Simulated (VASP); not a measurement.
# CaO (Fm-3m) in VASP: a series of runs

Aim: see how the results for CaO move with the level of theory and the settings. Levels: PBE, LDA, r2SCAN. Tasks: single point.

All numbers are computed with VASP 6.6.1; they aren't measurements. Logs are shortened: lines on timing, memory, paths and dates and some standing lists are left out, and cuts for length are marked.

### Step 1. The cell of the first run

It takes space group Fm-3m (No. 225, cubic). The conventional cell has a = 4.795 Å, b = 4.795 Å, c = 4.795 Å, α = 90.00°, β = 90.00°, γ = 90.00°. Within 3.2 Å of Ca (site symmetry m-3m) lie 6 O at 2.40 Å. Within 3.2 Å of O (site symmetry m-3m) lie 6 Ca at 2.40 Å.

### Step 2. Single point, PBE

INCAR

```
SYSTEM = CaO
PREC = Accurate ; ENCUT = 600
EDIFF = 1E-6 ; ISMEAR = 0
SIGMA = 0.01 ; LREAL = .False.
LASPH = .True. ; NELM = 120
ALGO = Normal ; ISIF = 2
LWAVE = .False. ; LCHARG = .True.
GGA = PE ; LELF = .True.
LVHAR = .True. ; NBANDS = 15
GGA_COMPAT = .False.
```

KPOINTS

```
Automatic mesh
0
Gamma
  8 8 8
  0 0 0
```

POSCAR

```
CaO
1.0
    0.0000000000      2.3975473918      2.3975473918
    2.3975473918      0.0000000000      2.3975473918
    2.3975473918      2.3975473918      0.0000000000
Ca O
1 1
Direct
    0.0000000000      0.0000000000      0.0000000000
    0.5000000000      0.5000000000      0.5000000000
```

Potentials or basis: VASP PAW PBE potentials, release 64 (Ca_sv, O).

The run is started by

```sh
$ cat potpaw_PBE.64/Ca_sv/POTCAR potpaw_PBE.64/O/POTCAR > POTCAR
$ mpirun -np 1 vasp_std > vasp.out
```

OUTCAR:

```text
SYSTEM = CaO
   PREC = Accurate
   ENCUT = 600
   EDIFF = 1E-6
   ISMEAR = 0
   LREAL = .False.
   LASPH = .True.
   NELM = 120
   ISIF = 2
   GGA = PE

 ion  position               nearest neighbor table
   1  0.000  0.000  0.000-   2 2.40   2 2.40   2 2.40   2 2.40   2 2.40   2 2.40
   2  0.500  0.500  0.500-   1 2.40   1 2.40   1 2.40   1 2.40   1 2.40   1 2.40

  LATTYP: Found a face centered cubic cell.
 ALAT       =     4.7950947836

  Lattice vectors:

 A1 = (   0.0000000000,   2.3975473918,   2.3975473918)
 A2 = (   2.3975473918,   0.0000000000,   2.3975473918)
 A3 = (   2.3975473918,   2.3975473918,   0.0000000000)

Analysis of symmetry for initial positions (statically):
=====================================================================
 Subroutine PRICEL returns:
 Original cell was already a primitive cell.

 Routine SETGRP: Setting up the symmetry group for a
 face centered cubic supercell.

 Subroutine GETGRP returns: Found 48 space group operations
 (whereof 48 operations were pure point group operations)
 out of a pool of 48 trial point group operations.

The static configuration has the point symmetry O_h .

Analysis of symmetry for dynamics (positions and initial velocities):
=====================================================================
 Subroutine PRICEL returns:
 Original cell was already a primitive cell.

 Routine SETGRP: Setting up the symmetry group for a
 face centered cubic supercell.

 Subroutine GETGRP returns: Found 48 space group operations
 (whereof 48 operations were pure point group operations)
 out of a pool of 48 trial point group operations.

The dynamic configuration has the point symmetry O_h .

 Subroutine INISYM returns: Found 48 space group operations
 (whereof 48 operations are pure point group operations),
 and found     1 'primitive' translations

----------------------------------------------------------------------------------------

                                     Primitive cell

  volume of cell :      27.5633

  direct lattice vectors                    reciprocal lattice vectors
     0.000000000  2.397547392  2.397547392    -0.208546451  0.208546451  0.208546451
     2.397547392  0.000000000  2.397547392     0.208546451 -0.208546451  0.208546451
     2.397547392  2.397547392  0.000000000     0.208546451  0.208546451 -0.208546451

  length of vectors
     3.390644038  3.390644038  3.390644038     0.361213049  0.361213049  0.361213049

  position of ions in fractional coordinates (direct lattice)
     0.000000000  0.000000000  0.000000000
     0.500000000  0.500000000  0.500000000

  ion indices of the primitive-cell ions
   primitive index   ion index
                 1           1
                 2           2

----------------------------------------------------------------------------------------

 KPOINTS: Automatic mesh

Automatic generation of k-mesh.
 Grid dimensions read from file:
 generate k-points for:    8    8    8

 Generating k-lattice:

  Cartesian coordinates                     Fractional coordinates (reciprocal lattice)
    -0.026068306  0.026068306  0.026068306     0.125000000  0.000000000  0.000000000
     0.026068306 -0.026068306  0.026068306     0.000000000  0.125000000  0.000000000
     0.026068306  0.026068306 -0.026068306     0.000000000  0.000000000  0.125000000

  Length of vectors
     0.045151631  0.045151631  0.045151631

  Shift w.r.t. Gamma in fractional coordinates (k-lattice)
     0.000000000  0.000000000  0.000000000

 Subroutine IBZKPT returns following result:
 ===========================================

 Found     29 irreducible k-points:

 Following reciprocal coordinates:
            Coordinates               Weight
  0.000000  0.000000  0.000000      1.000000
  0.125000  0.000000  0.000000      8.000000
  0.250000  0.000000  0.000000      8.000000
  0.375000  0.000000  0.000000      8.000000
  0.500000  0.000000  0.000000      4.000000
  0.125000  0.125000  0.000000      6.000000
[... 16 lines left out ...]
  0.500000  0.250000  0.125000     48.000000
 -0.375000  0.250000  0.125000     24.000000
 [... further k-points ...]
   k-points           NKPTS =     29   k-points in BZ     NKDIM =     29   number of bands    NBANDS=     15
   number of dos      NEDOS =    301   number of ions     NIONS =      2
   total plane-waves  NPLWV =  21952
   dimension x,y,z NGX =    28 NGY =   28 NGZ =   28
   dimension x,y,z NGXF=    56 NGYF=   56 NGZF=   56
   ions per type =               1   1
   NGX,Y,Z   is equivalent  to a cutoff of  13.73, 13.73, 13.73 a.u.
   NGXF,Y,Z  is equivalent  to a cutoff of  27.46, 27.46, 27.46 a.u.
 SYSTEM =  CaO
   PREC   = accura    normal or accurate (medium, high low for compatibility)
   ISTART =      0    job   : 0-new  1-cont  2-samecut
   ICHARG =      2    charge: 1-file 2-atom 10-const
   ISPIN  =      1    spin polarized calculation?
   LNONCOLLINEAR =      F non collinear calculations
   LSORBIT =      F    spin-orbit coupling
   LASPH  =      T    aspherical Exc in radial PAW
   ENCUT  =  600.0 eV  44.10 Ry    6.64 a.u.   6.77  6.77  6.77*2*pi/ulx,y,z
   NELM   =    120;   NELMIN=  2; NELMDL= -5     # of ELM steps
   EDIFF  = 0.1E-05   stopping-criterion for ELM
   LREAL  =      F    real-space projection
   EDIFFG = 0.1E-04   stopping-criterion for IOM
   NSW    =      0    number of steps for IOM
   IBRION =     -1    ionic relax: 0-MD 1-quasi-New 2-CG
   NFREE  =      0    steps in history (QN), initial steepest desc. (CG)
   ISIF   =      2    stress and relaxation
   ISYM   =      2    0-nonsym 1-usesym 2-fastsym
   POTIM  = 0.5000    time-step for ionic-motion
   TEBEG  =    0.0;   TEEND  =   0.0 temperature during run
   PSTRESS=    0.0 pullay stress
   NELECT =      16.0000    total number of electrons
   NUPDOWN=      -1.0000    fix difference up-down
   EMIN   =  10.00;   EMAX   =-10.00  energy-range for DOS
   EFERMI =   0.00;   METHOD = LEGACY
   ISMEAR =     0;   SIGMA  =   0.01  broadening in eV -4-tet -1-fermi 0-gaus
   EFERMI_NEDOS =   21; number of points for ismear=-14 and -15
   IALGO  =     38    algorithm
   IMIX   =      4    mixing-type and parameters
     AMIX     =   0.40;   BMIX     =  1.00
     AMIX_MAG =   1.60;   BMIX_MAG =  1.00
  volume/ion in A,a.u.               =      13.78        93.00
  Fermi-wavevector in a.u.,A,eV,Ry     =   1.365644  2.580694 25.374656  1.864985
  Thomas-Fermi vector in A             =   2.491855
   LORBIT       =      0    0 simple, 1 ext, 2 COOP (PROOUT), +10 PAW based schemes
   GGA     = PE    functional components
   LHFCALC =     F    Hartree Fock is set to
   AEXX    =    0.0000 exact exchange contribution
   IVDW    =     0    specifies the selected vdW correction
   LEPSILON=     F    determine dielectric tensor
   LRPA    =     F    only Hartree local field effects (RPA)
 non-spin polarized calculation
 Gauss-broadening in eV      SIGMA  =   0.01
  energy-cutoff  :      600.00
  volume of cell :       27.56
 maximum number of plane-waves:       941
   NGX = 13   NGY = 13   NGZ = 13

 number of electron      15.9999997 magnetization

 Free energy of the ion-electron system (eV)
  ---------------------------------------------------
  ext. energy  EPLUGINS =         0.00000000
  ---------------------------------------------------
  free energy    TOTEN  =       -12.80012151 eV

  energy without entropy =      -12.80012151  energy(sigma->0) =      -12.80012151

 E-fermi :   2.4603     XC(G=0): -10.5097

 val. band max:        2.3889716053   @ k =   0.0000   0.0000   0.0000
 cond. band min:       6.0232867856   @ k =   0.5000   0.5000   0.0000
 fundamental gap:      3.6343151802
 Fermi energy:         2.4602528709

 k-point     1 :       0.0000    0.0000    0.0000
  band No.  band energies     occupation
      1     -35.2185      2.00000
      2     -15.9775      2.00000
      3     -15.9775      2.00000
      4     -15.9775      2.00000
      5     -13.1572      2.00000
      6       2.3890      2.00000
      7       2.3890      2.00000
      8       2.3890      2.00000
      9       7.1604      0.00000
     10       8.6324      0.00000
     11       8.6324      0.00000
     12       8.6324      0.00000
     13      10.1485      0.00000
     14      10.1485      0.00000
     15      17.5074      0.00000

 k-point     2 :       0.1250    0.0000    0.0000
  band No.  band energies     occupation
      1     -35.2031      2.00000
      2     -16.1967      2.00000
      3     -15.9857      2.00000
      4     -15.9857      2.00000
      5     -12.9278      2.00000
      6       1.8527      2.00000
      7       2.1758      2.00000
      8       2.1758      2.00000
      9       7.8450      0.00000
     10       8.5941      0.00000
     11       8.8990      0.00000
     12       8.8990      0.00000
     13      10.5204      0.00000
     14      10.5204      0.00000
     15      18.0919      0.00000

 k-point     3 :       0.2500    0.0000    0.0000
  band No.  band energies     occupation
      1     -35.1657      2.00000
      2     -16.6316      2.00000
      3     -16.0051      2.00000
      4     -16.0051      2.00000
      5     -12.4662      2.00000
      6       0.8465      2.00000
      7       1.7194      2.00000
      8       1.7194      2.00000
      9       8.6667      0.00000
     10       9.3069      0.00000
     11       9.5983      0.00000
     12       9.5983      0.00000
     13      11.4145      0.00000
     14      11.4145      0.00000
     15      18.4052      0.00000
[... 343 lines left out ...]
 k-point    23 :       0.5000    0.2500    0.1250
  band No.  band energies     occupation
      1     -35.1085      2.00000
      2     -16.8273      2.00000
      3     -16.2066      2.00000
      4     -16.0799      2.00000
      5     -12.2750      2.00000
      6       0.3790      2.00000
      7       1.3089      2.00000
      8       1.5425      2.00000
      9       8.2859      0.00000
     10       9.9241      0.00000
     11      10.8938      0.00000
     12      11.0025      0.00000
     13      12.3621      0.00000
     14      13.5615      0.00000
     15      17.2601      0.00000

 k-point    24 :      -0.3750    0.2500    0.1250
  band No.  band energies     occupation
      1     -35.0960      2.00000
      2     -16.8906      2.00000
      3     -16.2221      2.00000
      4     -16.1059      2.00000
      5     -12.2187      2.00000
      6       0.3273      2.00000
      7       1.2542      2.00000
      8       1.3230      2.00000
      9       9.1659      0.00000
     10       9.2467      0.00000
     11      11.1871      0.00000
     12      11.3817      0.00000
     13      12.6535      0.00000
     14      14.3771      0.00000
     15      16.3151      0.00000

 [... further k-points ...]

------------------------ aborting loop because EDIFF is reached ----------------------------------------

  FORCE on cell =-STRESS in cart. coord.  units (eV):
  Direction    XX          YY          ZZ          XY          YZ          ZX
  --------------------------------------------------------------------------------------
  -------------------------------------------------------------------------------------
  Total        0.5070309      0.5070309      0.5070309      0.0000000      0.0000000     -0.0000000
  in kB       29.4722553     29.4722553     29.4722553      0.0000000      0.0000000     -0.0000000
  external PRESSURE =      29.4722553 kB  Pullay stress =       0.0000000 kB

 VOLUME and BASIS-vectors are now :
 -----------------------------------------------------------------------------
  energy-cutoff  :      600.00
  volume of cell :       27.56
      direct lattice vectors                 reciprocal lattice vectors
     0.000000000  2.397547392  2.397547392    -0.208546451  0.208546451  0.208546451
     2.397547392  0.000000000  2.397547392     0.208546451 -0.208546451  0.208546451
     2.397547392  2.397547392  0.000000000     0.208546451  0.208546451 -0.208546451

 POSITION                                       TOTAL-FORCE (eV/Angst)
 -----------------------------------------------------------------------------------
      0.00000      0.00000      0.00000         0.000000     -0.000000     -0.000000
      2.39755      2.39755      2.39755        -0.000000      0.000000      0.000000
 -----------------------------------------------------------------------------------
    total drift:                                0.000000      0.000000      0.000000

  FREE ENERGIE OF THE ION-ELECTRON SYSTEM (eV)
  ---------------------------------------------------
  free  energy   TOTEN  =       -12.8001215056 eV

  energy  without entropy=      -12.8001215056  energy(sigma->0) =      -12.80012151
```

Wall time 11 s (1 thread of Intel Xeon (Emerald Rapids), shared host); peak memory 0.16 GiB.

What came out:

```yaml
Free_energy: -12.8001 eV
Pressure: 2.9 GPa
Band_gap_on_the_k_mesh: 3.63 eV (least direct gap 4.01 eV)
```

Levels at points of the mesh, in eV from the valence-band top:
```tsv
k point	band 4	band 5	band 6	band 7	band 8	band 9	band 10	band 11	band 12	band 13
(0.00, 0.00, 0.00)	-18.37	-15.55	0.00	0.00	0.00	4.77	6.24	6.24	6.24	7.76
(0.50, 0.00, 0.00)	-18.42	-14.32	-2.66	-1.22	-1.22	7.08	8.39	8.39	8.56	10.48
(0.50, 0.50, 0.00)	-18.60	-15.31	-1.30	-0.37	-0.37	3.63	8.10	8.93	9.58	9.58
```

A k mesh can miss the band edges. As with any semilocal functional, this PBE gap is likely too small.

(Continued in part 2 of 2.)
